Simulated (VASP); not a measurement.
# Cs (Fm-3m) in VASP: further runs

Cs is run at these levels: LDA; tasks: single point, relaxation of cell and atoms.

Everything below comes from runs of VASP 6.6.1. Logs are shortened: lines on timing, memory, paths and dates and some standing lists are left out, and cuts for length are marked.

## (1) The cell of the first run

The structure is cubic, space group Fm-3m (No. 225). Conventional cell: a = 5.569 Å, b = 5.569 Å, c = 5.569 Å, α = 90.00°, β = 90.00°, γ = 90.00°. Within 5.2 Å of Cs (site symmetry m-3m) lie 12 Cs at 3.94 Å.

This isn't the form of Cs at room conditions, which is bcc.

## (2) Single point, LDA (43.18 Å³/atom)

The input, INCAR:

```
SYSTEM = Cs
PREC = Accurate ; ENCUT = 500
EDIFF = 1E-6 ; ISMEAR = -1
SIGMA = 0.1 ; LREAL = .False.
LASPH = .True. ; NELM = 120
ALGO = Normal ; ISIF = 2
LWAVE = .False. ; LCHARG = .False.
GGA = CA ; NBANDS = 10
GGA_COMPAT = .False.
```

The input, KPOINTS:

```
regular mesh
0
Gamma
  10 10 10
  0 0 0
```

The input, POSCAR:

```
Cs
1.0
    0.0000000000      2.7845471019      2.7845471019
    2.7845471019      0.0000000000      2.7845471019
    2.7845471019      2.7845471019      0.0000000000
Cs
1
Direct
    0.0000000000      0.0000000000      0.0000000000
```

Potentials or basis: VASP PAW LDA potentials, release 64 (Cs_sv).

The run is started by

```sh
cat potpaw_LDA.64/Cs_sv/POTCAR > POTCAR
mpirun -np 1 vasp_std > vasp.out
```

OUTCAR:

```text
SYSTEM = Cs
   PREC = Accurate
   ENCUT = 500
   EDIFF = 1E-6
   ISMEAR = -1
   LREAL = .False.
   LASPH = .True.
   NELM = 120
   ISIF = 2
   GGA = CA

 ion  position               nearest neighbor table
   1  0.000  0.000  0.000-

  LATTYP: Found a face centered cubic cell.
 ALAT       =     5.5690942038

  Lattice vectors:

 A1 = (   0.0000000000,   2.7845471019,   2.7845471019)
 A2 = (   2.7845471019,   0.0000000000,   2.7845471019)
 A3 = (   2.7845471019,   2.7845471019,   0.0000000000)

Analysis of symmetry for initial positions (statically):
=====================================================================
 Subroutine PRICEL returns:
 Original cell was already a primitive cell.

 Routine SETGRP: Setting up the symmetry group for a
 face centered cubic supercell.

 Subroutine GETGRP returns: Found 48 space group operations
 (whereof 48 operations were pure point group operations)
 out of a pool of 48 trial point group operations.

The static configuration has the point symmetry O_h .

Analysis of symmetry for dynamics (positions and initial velocities):
=====================================================================
 Subroutine PRICEL returns:
 Original cell was already a primitive cell.

 Routine SETGRP: Setting up the symmetry group for a
 face centered cubic supercell.

 Subroutine GETGRP returns: Found 48 space group operations
 (whereof 48 operations were pure point group operations)
 out of a pool of 48 trial point group operations.

The dynamic configuration has the point symmetry O_h .

 Subroutine INISYM returns: Found 48 space group operations
 (whereof 48 operations are pure point group operations),
 and found     1 'primitive' translations

----------------------------------------------------------------------------------------

                                     Primitive cell

  volume of cell :      43.1811

  direct lattice vectors                    reciprocal lattice vectors
     0.000000000  2.784547102  2.784547102    -0.179562414  0.179562414  0.179562414
     2.784547102  0.000000000  2.784547102     0.179562414 -0.179562414  0.179562414
     2.784547102  2.784547102  0.000000000     0.179562414  0.179562414 -0.179562414

  length of vectors
     3.937944277  3.937944277  3.937944277     0.311011224  0.311011224  0.311011224

  position of ions in fractional coordinates (direct lattice)
     0.000000000  0.000000000  0.000000000

  ion indices of the primitive-cell ions
   primitive index   ion index
                 1           1

[... 72 lines left out ...]
   LREAL  =      F    real-space projection
   EDIFFG = 0.1E-04   stopping-criterion for IOM
   NSW    =      0    number of steps for IOM
   IBRION =     -1    ionic relax: 0-MD 1-quasi-New 2-CG
   NFREE  =      0    steps in history (QN), initial steepest desc. (CG)
   ISIF   =      2    stress and relaxation
   ISYM   =      2    0-nonsym 1-usesym 2-fastsym
   POTIM  = 0.5000    time-step for ionic-motion
   TEBEG  =    0.0;   TEEND  =   0.0 temperature during run
   PSTRESS=    0.0 pullay stress
   NELECT =       9.0000    total number of electrons
   NUPDOWN=      -1.0000    fix difference up-down
   EMIN   =  10.00;   EMAX   =-10.00  energy-range for DOS
   EFERMI =   0.00;   METHOD = LEGACY
   ISMEAR =    -1;   SIGMA  =   0.10  broadening in eV -4-tet -1-fermi 0-gaus
   EFERMI_NEDOS =   21; number of points for ismear=-14 and -15
   IALGO  =     38    algorithm
   IMIX   =      4    mixing-type and parameters
     AMIX     =   0.40;   BMIX     =  1.00
     AMIX_MAG =   1.60;   BMIX_MAG =  1.00
  volume/ion in A,a.u.               =      43.18       291.40
  Fermi-wavevector in a.u.,A,eV,Ry     =   0.970639  1.834242 12.818596  0.942140
  Thomas-Fermi vector in A             =   2.100791
   LORBIT       =      0    0 simple, 1 ext, 2 COOP (PROOUT), +10 PAW based schemes
   GGA     = CA    functional components
   LHFCALC =     F    Hartree Fock is set to
   AEXX    =    0.0000 exact exchange contribution
   IVDW    =     0    specifies the selected vdW correction
   LEPSILON=     F    determine dielectric tensor
   LRPA    =     F    only Hartree local field effects (RPA)
 non-spin polarized calculation
  energy-cutoff  :      500.00
  volume of cell :       43.18
 maximum number of plane-waves:      1109
 NGX is ok and might be reduce to    30

 number of electron       8.9999998 magnetization

 Free energy of the ion-electron system (eV)
  ---------------------------------------------------
  ext. energy  EPLUGINS =         0.00000000
  ---------------------------------------------------
  free energy    TOTEN  =        -0.50682788 eV

  energy without entropy =       -0.45542968  energy(sigma->0) =       -0.48112878

 E-fermi :   4.2223     XC(G=0):  -8.7334

 val. band max:        4.2027798227   @ k =  -0.4000   0.3000   0.0000
 cond. band min:       4.2283875170   @ k =   0.5000   0.4000   0.0000
 fundamental gap:      0.0256076943
 Fermi energy:         4.2223453028

 k-point     1 :       0.0000    0.0000    0.0000
  band No.  band energies     occupation
      1     -19.7983      2.00000
      2      -5.4495      2.00000
      3      -5.4495      2.00000
      4      -5.4495      2.00000
      5       2.2744      2.00000
      6       7.0866      0.00000
      7       7.0866      0.00000
      8       7.0866      0.00000
      9       9.8476      0.00000
     10       9.8476      0.00000
[... 287 lines left out ...]
 k-point    24 :       0.4000    0.3000    0.0000
  band No.  band energies     occupation
      1     -19.4279      2.00000
      2      -7.1671      2.00000
      3      -6.1508      2.00000
      4      -6.0614      2.00000
      5       3.8442      1.95545
      6       4.5615      0.06511
      7       7.7143      0.00000
      8       9.5544      0.00000
      9      10.5837      0.00000
     10      11.9172      0.00000

 [... further k-points ...]
[... 5 lines left out ...]
  --------------------------------------------------------------------------------------
  -------------------------------------------------------------------------------------
  Total        1.2396473      1.2396473      1.2396473      0.0000000      0.0000000      0.0000000
  in kB       45.9954658     45.9954658     45.9954658      0.0000000      0.0000000      0.0000000
  external PRESSURE =      45.9954658 kB  Pullay stress =       0.0000000 kB

 VOLUME and BASIS-vectors are now :
 -----------------------------------------------------------------------------
  energy-cutoff  :      500.00
  volume of cell :       43.18
      direct lattice vectors                 reciprocal lattice vectors
     0.000000000  2.784547102  2.784547102    -0.179562414  0.179562414  0.179562414
     2.784547102  0.000000000  2.784547102     0.179562414 -0.179562414  0.179562414
     2.784547102  2.784547102  0.000000000     0.179562414  0.179562414 -0.179562414

 POSITION                                       TOTAL-FORCE (eV/Angst)
 -----------------------------------------------------------------------------------
      0.00000      0.00000      0.00000        -0.000000     -0.000000     -0.000000
 -----------------------------------------------------------------------------------
    total drift:                               -0.000000     -0.000000     -0.000000

  FREE ENERGIE OF THE ION-ELECTRON SYSTEM (eV)
  ---------------------------------------------------
  free  energy   TOTEN  =        -0.5068278791 eV

  energy  without entropy=       -0.4554296826  energy(sigma->0) =       -0.48112878
```

OSZICAR:

```text
N       E                     dE             d eps       ncg     rms          rms(c)
DAV:   1     0.418163145996E+02    0.41816E+02   -0.38600E+03   940   0.707E+02
DAV:   2     0.180151560809E+01   -0.40015E+02   -0.39082E+02  1122   0.121E+02
DAV:   3    -0.538410037723E+00   -0.23399E+01   -0.23298E+01  1136   0.314E+01
DAV:   4    -0.552317368754E+00   -0.13907E-01   -0.13902E-01  1112   0.266E+00
DAV:   5    -0.552362254454E+00   -0.44886E-04   -0.44885E-04  1114   0.157E-01    0.767E-01
DAV:   6    -0.517437901201E+00    0.34924E-01   -0.45945E-02  1026   0.103E+00    0.354E-01
DAV:   7    -0.507120189208E+00    0.10318E-01   -0.34326E-02  1038   0.891E-01    0.976E-02
DAV:   8    -0.506830586187E+00    0.28960E-03   -0.26983E-04  1080   0.122E-01    0.802E-03
DAV:   9    -0.506828605266E+00    0.19809E-05   -0.37021E-06  1090   0.117E-02    0.440E-03
DAV:  10    -0.506827879069E+00    0.72620E-06   -0.38660E-07   658   0.491E-03
   1 F= -.50682788E+00 E0= -.48112878E+00  d E =-.513982E-01
```

It took 12 s on 1 thread of Intel Xeon (Emerald Rapids), shared host; peak memory 0.15 GiB.

Results:

```yaml
Free_energy: -0.5068 eV
Pressure: 4.6 GPa
Band_gap_on_the_k_mesh: zero (an odd number of electrons rules out a gap without spin polarisation)
```

Caveat: the cell stands under pressure; spin-orbit coupling is left out, which moves the levels of the heavy elements.

## (3) Relaxation of cell and atoms, LDA

This run uses another cell than the first one, of 95.96 Å³/atom.

The input, INCAR:

```
SYSTEM = Cs
PREC = Accurate ; ENCUT = 500
EDIFF = 1E-7 ; ISMEAR = -1
SIGMA = 0.1 ; LREAL = .False.
LASPH = .True. ; NELM = 120
ALGO = Normal ; ISIF = 3
LWAVE = .False. ; LCHARG = .False.
GGA = CA ; IBRION = 2
NSW = 60 ; EDIFFG = -0.005
GGA_COMPAT = .False. ; NELMIN = 4
```

KPOINTS is that of step 2.

The input, POSCAR:

```
Cs
1.0
    0.0000000000      3.6337111148      3.6337111148
    3.6337111148      0.0000000000      3.6337111148
    3.6337111148      3.6337111148      0.0000000000
Cs
1
Direct
    0.0000000000      0.0000000000      0.0000000000
```

Potentials or basis: VASP PAW LDA potentials, release 64 (Cs_sv).

The run is started by

```sh
cat potpaw_LDA.64/Cs_sv/POTCAR > POTCAR
mpirun -np 1 vasp_std > vasp.out
```

OUTCAR:

```text
SYSTEM = Cs
   PREC = Accurate
   ENCUT = 500
   EDIFF = 1E-7
   ISMEAR = -1
   LREAL = .False.
   LASPH = .True.
   NELM = 120
   ISIF = 3
   GGA = CA
   IBRION = 2
   NSW = 60
   EDIFFG = -0.005
   NELMIN = 4

 ion  position               nearest neighbor table
   1  0.000  0.000  0.000-

  LATTYP: Found a face centered cubic cell.
 ALAT       =     7.2674222296

  Lattice vectors:

 A1 = (   0.0000000000,   3.6337111148,   3.6337111148)
 A2 = (   3.6337111148,   0.0000000000,   3.6337111148)
 A3 = (   3.6337111148,   3.6337111148,   0.0000000000)

Analysis of symmetry for initial positions (statically):
=====================================================================
 Subroutine PRICEL returns:
 Original cell was already a primitive cell.

 Routine SETGRP: Setting up the symmetry group for a
 face centered cubic supercell.

 Subroutine GETGRP returns: Found 48 space group operations
 (whereof 48 operations were pure point group operations)
 out of a pool of 48 trial point group operations.

The static configuration has the point symmetry O_h .

Analysis of symmetry for dynamics (positions and initial velocities):
=====================================================================
 Subroutine PRICEL returns:
 Original cell was already a primitive cell.

 Routine SETGRP: Setting up the symmetry group for a
 face centered cubic supercell.

 Subroutine GETGRP returns: Found 48 space group operations
 (whereof 48 operations were pure point group operations)
 out of a pool of 48 trial point group operations.

The dynamic configuration has the point symmetry O_h .

 Subroutine INISYM returns: Found 48 space group operations
 (whereof 48 operations are pure point group operations),
 and found     1 'primitive' translations

----------------------------------------------------------------------------------------
[... 107 lines left out ...]
   EFERMI_NEDOS =   21; number of points for ismear=-14 and -15
   IALGO  =     38    algorithm
   IMIX   =      4    mixing-type and parameters
     AMIX     =   0.40;   BMIX     =  1.00
     AMIX_MAG =   1.60;   BMIX_MAG =  1.00
  volume/ion in A,a.u.               =      95.96       647.56
  Fermi-wavevector in a.u.,A,eV,Ry     =   0.743810  1.405597  7.527466  0.553253
  Thomas-Fermi vector in A             =   1.839013
   LORBIT       =      0    0 simple, 1 ext, 2 COOP (PROOUT), +10 PAW based schemes
   GGA     = CA    functional components
   LHFCALC =     F    Hartree Fock is set to
   AEXX    =    0.0000 exact exchange contribution
   IVDW    =     0    specifies the selected vdW correction
   LEPSILON=     F    determine dielectric tensor
   LRPA    =     F    only Hartree local field effects (RPA)
 conjugate gradient relaxation of ions
 non-spin polarized calculation
  energy-cutoff  :      500.00
  volume of cell :       95.96
 maximum number of plane-waves:      2454
 NGX is ok and might be reduce to    40

 number of electron       9.0000000 magnetization

 Free energy of the ion-electron system (eV)
  ---------------------------------------------------
  ext. energy  EPLUGINS =         0.00000000
  ---------------------------------------------------
  free energy    TOTEN  =        -1.01364950 eV

  energy without entropy =       -0.97116680  energy(sigma->0) =       -0.99240815

 E-fermi :   0.7637     XC(G=0):  -6.0274

 val. band max:        0.7418172999   @ k =   0.4000   0.4000   0.0000
 cond. band min:       0.8209818946   @ k =   0.5000   0.3000   0.1000
 fundamental gap:      0.0791645946
 Fermi energy:         0.7636722444

 k-point     1 :       0.0000    0.0000    0.0000
  band No.  band energies     occupation
      1     -22.9486      2.00000
      2      -9.6460      2.00000
      3      -9.6460      2.00000
      4      -9.6460      2.00000
      5      -1.0979      2.00000
      6       3.2610      0.00000
      7       3.2610      0.00000
      8       3.2610      0.00000
[... 243 lines left out ...]
 k-point    24 :       0.4000    0.3000    0.0000
  band No.  band energies     occupation
      1     -22.9330      2.00000
      2      -9.8417      2.00000
      3      -9.7248      2.00000
      4      -9.7166      2.00000
      5       0.5766      1.73314
      6       1.9013      0.00002
      7       2.4868      0.00000
      8       4.1770      0.00000

 [... further k-points ...]
[... 5 lines left out ...]
  --------------------------------------------------------------------------------------
  -------------------------------------------------------------------------------------
  Total       -0.0005632     -0.0005632     -0.0005632     -0.0000000     -0.0000000      0.0000000
  in kB       -0.0094033     -0.0094033     -0.0094033     -0.0000000     -0.0000000      0.0000000
  external PRESSURE =      -0.0094033 kB  Pullay stress =       0.0000000 kB

 VOLUME and BASIS-vectors are now :
 -----------------------------------------------------------------------------
  energy-cutoff  :      500.00
  volume of cell :       95.96
      direct lattice vectors                 reciprocal lattice vectors
     0.000000000  3.633711115  3.633711115    -0.137600372  0.137600372  0.137600372
     3.633711115  0.000000000  3.633711115     0.137600372 -0.137600372  0.137600372
     3.633711115  3.633711115  0.000000000     0.137600372  0.137600372 -0.137600372

 POSITION                                       TOTAL-FORCE (eV/Angst)
 -----------------------------------------------------------------------------------
      0.00000      0.00000      0.00000         0.000000      0.000000      0.000000
 -----------------------------------------------------------------------------------
    total drift:                               -0.000000     -0.000000     -0.000000

  FREE ENERGIE OF THE ION-ELECTRON SYSTEM (eV)
  ---------------------------------------------------
  free  energy   TOTEN  =        -1.0136495007 eV

  energy  without entropy=       -0.9711668019  energy(sigma->0) =       -0.99240815

 reached required accuracy - stopping structural energy minimisation
```

OSZICAR:

```text
N       E                     dE             d eps       ncg     rms          rms(c)
DAV:   1     0.515409545165E+02    0.51541E+02   -0.31182E+03   752   0.787E+02
DAV:   2     0.322809186566E+01   -0.48313E+02   -0.47212E+02   968   0.123E+02
DAV:   3    -0.969778693921E+00   -0.41979E+01   -0.41974E+01   808   0.442E+01
DAV:   4    -0.101561444449E+01   -0.45836E-01   -0.45834E-01  1344   0.568E+00
DAV:   5    -0.101567429921E+01   -0.59855E-04   -0.59854E-04   920   0.122E-01    0.145E-01
DAV:   6    -0.101414155505E+01    0.15327E-02   -0.22051E-03  1144   0.256E-01    0.837E-02
DAV:   7    -0.101362685681E+01    0.51470E-03   -0.28469E-03   920   0.289E-01    0.374E-02
DAV:   8    -0.101364864611E+01   -0.21789E-04   -0.55868E-05  1232   0.639E-02    0.389E-03
DAV:   9    -0.101364933321E+01   -0.68710E-06   -0.73765E-07  1088   0.467E-03    0.208E-03
DAV:  10    -0.101364949317E+01   -0.15996E-06   -0.32447E-07   952   0.298E-03    0.459E-04
DAV:  11    -0.101364950074E+01   -0.75688E-08   -0.96286E-09   616   0.584E-04
   1 F= -.10136495E+01 E0= -.99240815E+00  d E =-.101365E+01
```

CONTCAR:

```text
Cs
   1.00000000000000
     0.0000000000000000    3.6337111148000001    3.6337111148000001
     3.6337111148000001    0.0000000000000000    3.6337111148000001
     3.6337111148000001    3.6337111148000001    0.0000000000000000
  Cs
     1
Direct
     0.0000000000000000    0.0000000000000000    0.0000000000000000

  0.00000000E+00  0.00000000E+00  0.00000000E+00
```

It took 30 s on 1 thread of Intel Xeon (Emerald Rapids), shared host; peak memory 0.2 GiB.

What came out:

| Item | Value |
| --- | --- |
| Free energy | -1.0136 eV |
| Pressure after relaxing | 0.0 GPa |
| Band gap on the k mesh | zero (an odd number of electrons rules out a gap without spin polarisation) |

Final structure:
```yaml
crystal:
  lattice:
    - [0.00000, 3.63371, 3.63371]
    - [3.63371, 0.00000, 3.63371]
    - [3.63371, 3.63371, 0.00000]
  atoms:
    - { symbol: Cs, position: [0.00000, 0.00000, 0.00000] }
```

Levels at points of the mesh, in eV from the Fermi level:
```
           k point  band 2  band 3  band 4  band 5  band 6  band 7  band 8
(0.00, 0.00, 0.00)  -10.41  -10.41  -10.41   -1.86    2.50    2.50    2.50
(0.50, 0.00, 0.00)  -10.67  -10.44  -10.44   -0.12    1.05    2.34    2.34
(0.50, 0.50, 0.00)  -10.65  -10.50  -10.50    0.14    0.91    1.82    4.60
```

Caveat: spin-orbit coupling is left out, which moves the levels of the heavy elements.

## (4) Single point, LDA

This run uses another cell than the first one, of 38.38 Å³/atom.

The input, INCAR:

```
SYSTEM = Cs
ALGO = Normal
EDIFF = 1E-6
ENCUT = 500
GGA = CA
GGA_COMPAT = .False.
ISIF = 2
ISMEAR = -1
LASPH = .True.
LCHARG = .True.
LELF = .True.
LREAL = .False.
LVHAR = .True.
LWAVE = .False.
NBANDS = 10
NELM = 120
PREC = Accurate
SIGMA = 0.1
```

The input, KPOINTS:

```
k-points
0
Gamma
  10 10 10
  0 0 0
```

The input, POSCAR:

```
Cs
1.0
    0.0000000000      2.6773412408      2.6773412408
    2.6773412408      0.0000000000      2.6773412408
    2.6773412408      2.6773412408      0.0000000000
Cs
1
Direct
    0.0000000000      0.0000000000      0.0000000000
```

The run is started by

```sh
cat potpaw_LDA.64/Cs_sv/POTCAR > POTCAR
mpirun -np 1 vasp_std > vasp.out
```

Wall time 9 s (1 thread of Intel Xeon (Emerald Rapids), shared host); peak memory 0.14 GiB.

Results (log left out):

```
Free energy            : -0.3540 eV
Pressure               : 5.6 GPa
Band gap on the k mesh : zero (an odd number of electrons rules out a gap without spin polarisation)
```

Levels at points of the mesh, in eV from the Fermi level:
```csv
k point,band 3,band 4,band 5,band 6,band 7,band 8
"(0.00, 0.00, 0.00)",-9.49,-9.49,-1.70,2.90,2.90,2.90
"(0.50, 0.00, 0.00)",-9.84,-9.84,-0.63,2.52,2.52,4.37
"(0.50, 0.50, 0.00)",-10.51,-10.51,-1.41,-0.56,6.62,8.65
```

Caveat: the cell stands under pressure; spin-orbit coupling is left out, which moves the levels of the heavy elements.

[end of part 1 of 2]

The gap in the log of VASP goes by the Fermi energy; the results here count the filled bands.